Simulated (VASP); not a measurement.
Runs of VASP 6.6.1 on FePt. The structure is that of space group F-43m (No. 216), or close to it. The cells are those of the table. 

```tsv
task	cell	k mesh	cutoff (eV)	gap on the mesh (eV)	pressure (GPa)	relaxed volume (Å³/atom)
single point	a = 3.765 Å, angles 60.0°, 2 atoms	6 × 6 × 6	520	none	-0.5	-
single point	a = 3.764 Å, angles 60.0°, 2 atoms	18 × 18 × 18	520	none	(a)	-
relaxation of cell and atoms	relaxed from a = 3.765 Å, angles 60.0°, 2 atoms	18 × 18 × 18	600	none	0.0	18.77
relaxation of cell and atoms	relaxed from a = 3.465 Å, angles 60.0°, 2 atoms	6 × 6 × 6	600	none	0.0	18.81
```

Alike in all rows: level PBE; potentials or basis VASP PAW PBE potentials, release 64 (Fe, Pt); no spin polarisation; smearing gaussian 0.1 eV.

**Question.** Estimate the missing entries.

**Answer.** (a) -0.6.

Caveats: some runs use coarse meshes; spin-orbit coupling is left out, which moves the levels of the heavy elements; the run has no spin polarisation; the volume moved by over 15 % at a fixed basis, so the end points are rough (at least some runs).

A k mesh can miss the band edges, and the runs leave out spin-orbit coupling on Pt.

A gap of «none» marks levels without a gap at the run's occupations.

Wall time of the runs with 2 atoms in the input: PBE single point (2 runs), 15 to 74 s each; PBE cell relaxation (2 runs), 39 s to 3.5 min each. They ran on one MPI rank of AMD EPYC 7R13. Launch command: `mpirun -np 1 vasp_std > vasp.out`. This isn't a like-for-like benchmark. The hosts were shared with other jobs.
